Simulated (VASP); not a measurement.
A run of VASP 6.6.1 is set up as follows.

File INCAR:

```
SYSTEM = YS
PREC = Accurate
ENCUT = 500
EDIFF = 1E-6
ISMEAR = 0
SIGMA = 0.1
LREAL = .False.
LASPH = .True.
NELM = 120
ALGO = Normal
ISIF = 2
LWAVE = .False.
LCHARG = .False.
NBANDS = 16
GGA_COMPAT = .False.
```

The input KPOINTS:

```
regular mesh
0
Gamma
  6 6 6
  0 0 0
```

Contents of POSCAR:

```
YS
1.0
    0.0000000000      2.7436500000      2.7436500000
    2.7436500000      0.0000000000      2.7436500000
    2.7436500000      2.7436500000      0.0000000000
Y S
1 1
Direct
    0.5000000000      0.5000000000      0.5000000000
    0.0000000000      0.0000000000      0.0000000000
```

Potentials or basis: VASP PAW LDA potentials, release 64 (Y_sv, S).

The run is started by

```sh
$ cat potpaw_LDA.64/Y_sv/POTCAR potpaw_LDA.64/S/POTCAR > POTCAR
$ mpirun -np 1 vasp_std > vasp.out
```

**Question.** What does it give for the band gap on the k mesh?

**Answer.** Zero (an odd number of electrons rules out a gap without spin polarisation).

**Question.** Predict the pressure.

**Answer.** -3.9 GPa.

Caveat: the cell stands under tension; an odd number of electrons without spin polarisation forces a metal; a magnetic or distorted state may lie lower.

Cost: the LDA single point behind this (2 atoms in its input) needed 12 s of wall time on one MPI rank of Intel Xeon 8481C. The host was shared with other jobs, which can slow a run.
